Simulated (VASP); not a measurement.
## TiO2: single point with PBE+U

The system is TiO2.

```
CELL_PARAMETERS angstrom
-1.90894 1.90894 4.88836
1.90894 -1.90894 4.88836
1.90894 1.90894 -4.88836
ATOMIC_POSITIONS crystal
Ti 0.00000 0.00000 0.00000
Ti 0.75000 0.25000 0.50000
O 0.12670 0.20528 0.92142
O 0.87670 0.45528 0.42142
O 0.46615 0.04472 0.42142
O 0.71615 0.79472 0.92142
```

This cell differs from its parent crystal: all O atoms moved -0.300 Å, as atom 3 along Cartesian [0 1 0].

| Property | Result |
| --- | --- |
| Program | VASP 6.6.1 |
| Task | single point |
| Functional | PBE |
| Potentials or basis | VASP PAW PBE potentials, release 64 (Ti_sv, O) |
| Cutoff | 520 eV |
| k mesh | 8 × 8 × 8 |
| Occupations | gaussian, width 0.05 eV |
| Spin | no spin polarisation |
| Hubbard terms | Ti d U = 4.0 eV |

The pressure is 15.4 GPa and the largest force is 5.818 eV/Å. The band gap on the k mesh is 3.05 eV (least direct gap 3.18 eV).

Forces in eV/Å, atoms in the order of the input:
```
Ti   0.000 -5.505 -1.881
Ti   0.000 -5.505  1.881
O    0.000  4.763 -0.711
O    0.000  0.742  0.279
O    0.000  4.763  0.711
O    0.000  0.742 -0.279
```

Stress tensor (GPa, compression positive):
```
 1.38  0.00  0.00
 0.00 37.67  0.00
 0.00  0.00  7.21
```

Levels at points of the mesh, in eV from the valence-band top:
```
           k point  band 22  band 23  band 24  band 25  band 26  band 27
(0.00, 0.00, 0.00)    -0.82    -0.64    -0.22     3.69     3.77     4.29
(0.50, 0.00, 0.00)    -0.66    -0.45    -0.40     3.78     4.11     4.30
(0.00, 0.50, 0.00)    -1.09    -0.79    -0.68     3.98     4.12     4.75
(0.50, 0.50, 0.00)    -1.60    -0.05    -0.05     4.11     4.11     4.71
(0.50, 0.50, 0.50)    -1.00    -0.67    -0.13     3.05     4.38     4.67
```

Eigenvalues of the final occupation matrices:
```tsv
site	spin	trace	eigenvalues
site 1 d	1	0.89	0.08 0.13 0.15 0.22 0.31
site 1 d	2	0.89	0.08 0.13 0.15 0.22 0.31
site 2 d	1	0.89	0.08 0.13 0.15 0.22 0.31
site 2 d	2	0.89	0.08 0.13 0.15 0.22 0.31
```

It took 4.4 min on 1 thread of AMD EPYC 9R45 96-Core Processor (Zen 5) (shared host), peak memory 0.33 GiB.

Caveat: the cell differs from its parent crystal (all O atoms moved -0.300 Å, as atom 3 along Cartesian [0 1 0]); the stress differs along the axes, from 1 to 38 GPa; forces of over 1 eV/Å act on the atoms, so gaps and moduli don't describe the material at rest. A k mesh can miss the band edges.
